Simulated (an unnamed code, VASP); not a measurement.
## Mo3W in VASP and in the unnamed code

The input INCAR:

```
SYSTEM = Mo3W
  PREC = Accurate
  ENCUT = 500
  EDIFF = 1E-6
  ISMEAR = 0
  SIGMA = 0.1
  LREAL = .FALSE.
  LASPH = .TRUE.
  NELM = 200
  ALGO = Normal
  ISIF = 2
  LWAVE = .FALSE.
  LCHARG = .TRUE.
  MAGMOM = 0 0 0 0 0 0 0 0 0 0 0 0
  LORBIT = 11
  LSORBIT = .TRUE.
  GGA_COMPAT = .FALSE.
  LORBMOM = .TRUE.
  LMAXMIX = 4
  GGA = PE
  LVHAR = .TRUE.
  NBANDS = 70
```

The input KPOINTS:

```
Automatic mesh
0
G
  12 12 12
  0 0 0
```

The input POSCAR:

```
Mo3W
1.0
    0.0000000000      3.1659847937      3.1659847937
    3.1659847937      0.0000000000      3.1659847937
    3.1659847937      3.1659847937      0.0000000000
Mo W
3 1
Direct
    0.2500000000      0.2500000000      0.2500000000
    0.7500000000      0.7500000000      0.7500000000
    0.5000000000      0.5000000000      0.5000000000
    0.0000000000      0.0000000000      0.0000000000
```

Input for the unnamed code:

```yaml
crystal:
  lattice:
    - [0.0, 3.1659847937, 3.1659847937]
    - [3.1659847937, 0.0, 3.1659847937]
    - [3.1659847937, 3.1659847937, 0.0]
  atoms:
    - { symbol: Mo, position: [0.25, 0.25, 0.25] }
    - { symbol: Mo, position: [0.75, 0.75, 0.75] }
    - { symbol: Mo, position: [0.5, 0.5, 0.5] }
    - { symbol: W, position: [0.0, 0.0, 0.0] }
basis:
  ecutwfc: 420
kpoints:
  mp_grid: { grid: [12, 12, 12] }
  band_path:
    path:
      - [[0.0, 0.0, 0.0], [0.5, 0.0, 0.5], [0.625, 0.25, 0.625]]
      - [[0.375, 0.375, 0.75], [0.0, 0.0, 0.0], [0.5, 0.5, 0.5], [0.5, 0.25, 0.75], [0.5, 0.0, 0.5]]
    npoints: 10
hamiltonian:
  xc: pbe
scf:
  occupations: { method: gaussian, width: 0.1 }
output:
  forces: true
  stress: true
  eigenvalues: true
  populations: true
  dos: { projected: true, de: 0.02 }
  bader: false
magnetization:
  noncollinear: true
  spin_orbit: true
```

Alike in both runs: task single point; functional PBE; k mesh 12 × 12 × 12; occupations gaussian, width 0.1 eV; non-collinear spin, spin-orbit coupling.

|  | VASP | unnamed code |
| --- | --- | --- |
| version | VASP 6.6.1 | unnamed code |
| potentials or method | VASP PAW PBE potentials, release 64 (Mo_sv, W_sv) | plane waves, PAW |
| plane-wave cutoff (eV) | 500 | 420 |
| valence electrons in the cell | 56 | 56 |

The unnamed code gave:

| Property | Result |
| --- | --- |
| pressure (GPa) | 0.1 |

Which values does VASP return?

Pressure (GPa): 0.8.

How long it took:

|  | VASP | unnamed code |
| --- | --- | --- |
| wall time | not given | 210 s |
| run on | 1 core | 1 thread |
| processor | Intel Xeon 6975P-C (Granite Rapids) | Arm Neoverse N1 |
| launch command | `mpirun -np 1 vasp_ncl > vasp.out` | `dft run input.yaml --threads 1 --pin off --max-ram 2560MiB --backend cpu --events-out ev --progress --plain --runs-dir out` |

Each run was timed once on a host shared with other jobs, which can slow it. A run may also have computed things that aren't shown. The unnamed code was a development build.
